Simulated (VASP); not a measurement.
The system is Al3Bi2O.

```xyz
6
Lattice="4.3450 0.0000 0.0000 0.0000 4.3450 0.0000 0.0000 0.0000 7.4628" Properties=species:S:1:pos:R:3 pbc="T T T"
Al    2.1725    0.0000    1.6348
Al    0.0000    2.1725    1.6348
Al    2.1725    2.1725    5.0472
Bi    0.0000    0.0000    0.5669
Bi    2.1725    2.1725    7.1257
O     2.1725    2.1725    3.1963
```

The cell was generated, and may not be a known phase.

* Program: VASP 6.6.1
* Task: relaxation of cell and atoms
* Functional: PBE
* Potentials or basis: VASP PAW PBE potentials, release 64 (Al, Bi_d, O)
* Cutoff: 600 eV
* k mesh: 4 × 4 × 2
* Occupations: gaussian, width 0.2 eV
* Spin: no spin polarisation

At the start: pressure 26.1 GPa; volume 23.48 Å³/atom.

Task: Where does the relaxation end?

Result: Over 33 steps the energy falls by 1239.1 meV/atom and the volume is 25.09 Å³/atom (+6.9 %); space group P4mm (No. 99, to 0.1 Å) before and after.

Step by step:
```
step  energy change (eV)  largest force (eV/Å)  pressure (GPa)  volume (Å³)
   1              0.0000               11.8928           26.10       140.89
   2             -4.6436                7.7396           -0.58       234.11
   3             -5.5609                2.1971            2.05       190.12
   4             -5.5675                2.5965            1.48       194.61
   5             -5.5679                2.1833           -2.88       206.11
   6             -5.7210                0.8494           -0.92       199.75
   7             -5.8965                0.7396           -1.29       198.29
   8             -6.2284                0.8365           -1.66       193.48
   9             -6.2373                1.1483           -1.47       191.58
  10             -6.3613                1.0490           -1.36       185.50
  11             -6.5573                2.8015           -0.42       168.04
  12             -6.7250                1.9669           -0.15       163.97
  13             -6.9558                1.1116            1.60       152.10
  14             -6.9571                1.2099            1.87       150.99
  15             -7.0159                0.6104            0.90       151.82
  16             -7.0349                0.6547            0.06       152.69
  17             -7.0537                0.6418            0.01       152.99
  18             -7.0998                0.5943           -0.20       153.89
  19             -7.1426                0.5746           -0.58       155.70
  20             -7.1715                0.3613           -0.50       154.83
  21             -7.2016                0.4307           -0.27       153.06
  22             -7.2030                0.5142           -0.22       152.61
  23             -7.2271                0.2996            0.29       151.16
  24             -7.2503                0.6101            1.56       147.63
  25             -7.2618                0.5878            1.49       147.64
  26             -7.2955                0.5598            1.33       147.64
  27             -7.3528                0.6541            1.19       147.51
  28             -7.3817                0.4997            1.34       146.74
  29             -7.3906                0.5789            1.22       147.08
  30             -7.4120                0.4424            0.42       148.99
  31             -7.4198                0.2998           -0.39       151.08
  32             -7.4275                0.2246           -0.28       150.93
  33             -7.4343                0.0193            0.07       150.56
```

Final structure:
```
CELL_PARAMETERS angstrom
4.27508 0.00000 0.00000
0.00000 4.27508 0.00000
0.00000 0.00000 8.23780
ATOMIC_POSITIONS crystal
Al 0.50000 0.00000 0.33904
Al 0.00000 0.50000 0.33904
Al 0.50000 0.50000 0.56881
Bi 0.00000 0.00000 0.09039
Bi 0.50000 0.50000 0.89508
O 0.50000 0.50000 0.34114
```

Caveat: the k points lie up to 0.38 Å⁻¹ apart in the final cell, too coarse for converged energies and pressures of a metal.

Time and hardware: the PBE cell relaxation behind this (6 atoms in its input) took 13 min on one MPI rank of Intel Xeon 6975P-C (Granite Rapids). Command: `mpirun -np 1 vasp_std > vasp.out`. The host was shared, so the time is rough.
